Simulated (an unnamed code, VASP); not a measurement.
# CeO2 in VASP and in the unnamed code

INCAR

```
PREC = Accurate
ENCUT = 520
EDIFF = 1E-7
ISMEAR = 0
SIGMA = 0.02
LREAL = F
LASPH = T
NELM = 60
ALGO = Normal
ISIF = 2
LWAVE = F
LCHARG = F
GGA = PE
NBANDS = 19
```

KPOINTS

```
regular mesh
0
Gamma
  8 8 8
```

POSCAR

```
CeO2
1.0
    0.0000000000      2.8117657949      2.8117657949
    2.8117657949      0.0000000000      2.8117657949
    2.8117657949      2.8117657949      0.0000000000
Ce O
1 2
Direct
    0.0000000000      0.0000000000      0.0000000000
    0.2500000000      0.2500000000      0.2500000000
    0.7500000000      0.7500000000      0.7500000000
```

Input for the unnamed code:

```yaml
crystal:
  lattice:
    - [0.0, 2.8117657949, 2.8117657949]
    - [2.8117657949, 0.0, 2.8117657949]
    - [2.8117657949, 2.8117657949, 0.0]
  atoms:
    - { symbol: Ce, position: [0.0, 0.0, 0.0] }
    - { symbol: O, position: [0.25, 0.25, 0.25] }
    - { symbol: O, position: [0.75, 0.75, 0.75] }
basis: {}
kpoints:
  mp_grid: { grid: [8, 8, 8] }
hamiltonian:
  xc: pbe
  pseudopotentials: { kind: all_electron, lapw: {} }
scf:
  occupations: { method: gaussian, width: 0.02 }
output:
  forces: true
  stress: true
  eigenvalues: true
```

Alike in both runs: task single point; functional PBE; k mesh 8 × 8 × 8; occupations gaussian, width 0.02 eV; no spin polarisation.

|  | VASP | unnamed code |
| --- | --- | --- |
| version | VASP 6.6.1 | unnamed code |
| potentials or method | VASP PAW PBE potentials, release 64 (Ce, O), cutoff 520 eV | scalar-relativistic, all-electron LAPW |

```csv
,VASP,unnamed code,unnamed code less VASP
gap on the k mesh at the Fermi level (eV),1.63,1.67,+0.045
least direct gap on the mesh (eV),1.71,1.75,+0.047
pressure (GPa),-12.4,-12.4,+0.01
```

The unnamed code ran all-electron here, and VASP with PAW potentials.

Neither program's run includes spin-orbit coupling.

How long it took:

|  | VASP | unnamed code |
| --- | --- | --- |
| wall time | not given | 17 s |
| run on | 1 core | 1 thread |
| processor | Intel Xeon Platinum 8375C (Ice Lake) | AMD EPYC 7R43 (Zen 3) |
| launch command | `mpirun -np 1 vasp_std > vasp.out` | `dft run input.yaml --threads 1 --pin off --max-ram 3072MiB --backend cpu --events-out ev --progress --plain --runs-dir out` |

Each time is that of a single run on a shared host, so it is rough. A time includes anything else that the run computed. The unnamed code was a development build.
